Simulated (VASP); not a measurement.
Set up this calculation in VASP 6.6.1, as the native input.

```yaml
Task: single point
Functional: r2SCAN
Potentials_or_basis: VASP PAW PBE potentials, release 64 (Be, P)
Cutoff: 660 eV
k_mesh: 9 × 9 × 9
Occupations: tetrahedron
Spin: no spin polarisation
Dipole_correction: no
Further_INCAR_settings: ALGO = Normal; EDIFF = 1e-06; NBANDS = 12
```

Crystal: Be2P.

```
Be P
1.0
     0.00000    2.43601    2.43601
     2.43601    0.00000    2.43601
     2.43601    2.43601    0.00000
Be P
2 1
Cartesian
  1.2180 1.2180 1.2180
  3.6540 3.6540 3.6540
  0.0000 0.0000 0.0000
```

The input as run:

POSCAR

```
Be2P
1.0
    0.0000000000      2.4360140000      2.4360140000
    2.4360140000      0.0000000000      2.4360140000
    2.4360140000      2.4360140000      0.0000000000
Be P
2 1
Direct
    0.2500000000      0.2500000000      0.2500000000
    0.7500000000      0.7500000000      0.7500000000
    0.0000000000      0.0000000000      0.0000000000
```

INCAR.step1

```
SYSTEM = Be2P
PREC     = Accurate       ! precision mode
ENCUT    = 660            ! plane-wave cutoff, eV
ISMEAR   = -5             ! smearing method
SIGMA    = 0.1            ! smearing width, eV
LREAL    = .FALSE.        ! projectors in reciprocal space
LASPH    = .TRUE.         ! aspherical terms in the spheres
NELM     = 120            ! most SCF steps
NBANDS   = 12             ! bands
GGA      = PE             ! functional
ALGO     = Normal         ! electronic algorithm
EDIFF    = 1E-5           ! SCF threshold, eV
LWAVE    = .TRUE.         ! write WAVECAR
LCHARG   = .FALSE.        ! write CHGCAR
GGA_COMPAT= .FALSE.
```

INCAR.step2

```
SYSTEM = Be2P
PREC     = Accurate       ! precision mode
ENCUT    = 660            ! plane-wave cutoff, eV
EDIFF    = 1E-6           ! SCF threshold, eV
ISMEAR   = -5             ! smearing method
SIGMA    = 0.1            ! smearing width, eV
LREAL    = .FALSE.        ! projectors in reciprocal space
LASPH    = .TRUE.         ! aspherical terms in the spheres
NELM     = 120            ! most SCF steps
ALGO     = Normal         ! electronic algorithm
ISIF     = 2              ! what is computed and relaxed
LWAVE    = .FALSE.        ! write WAVECAR
LCHARG   = .FALSE.        ! write CHGCAR
METAGGA  = R2SCAN         ! meta-GGA
LMIXTAU  = .TRUE.       
NBANDS   = 12             ! bands
ISTART   = 1            
GGA_COMPAT= .FALSE.
```

KPOINTS

```
Automatic mesh
0
G
  9 9 9
  0 0 0
```

Potentials or basis: VASP PAW PBE potentials, release 64 (Be, P).

Command:

```bash
$ cat potpaw_PBE.64/Be/POTCAR potpaw_PBE.64/P/POTCAR > POTCAR
$ cp INCAR.step1 INCAR
$ mpirun -np 1 vasp_std > vasp.out
$ cp INCAR.step2 INCAR
$ mpirun -np 1 vasp_std > vasp.out
```

Results of the run:

```
Pressure               : 27.1 GPa
Band gap on the k mesh : zero (an odd number of electrons rules out a gap without spin polarisation)
```

Caveat: the cell stands under pressure; the PAW data sets were made with another functional, which shifts forces and pressure a little; tetrahedron occupations give inexact forces and stress in metals.

Run time: 72 s on 1 thread of Intel Xeon 8481C, with other jobs on the host, peak memory 0.17 GiB.
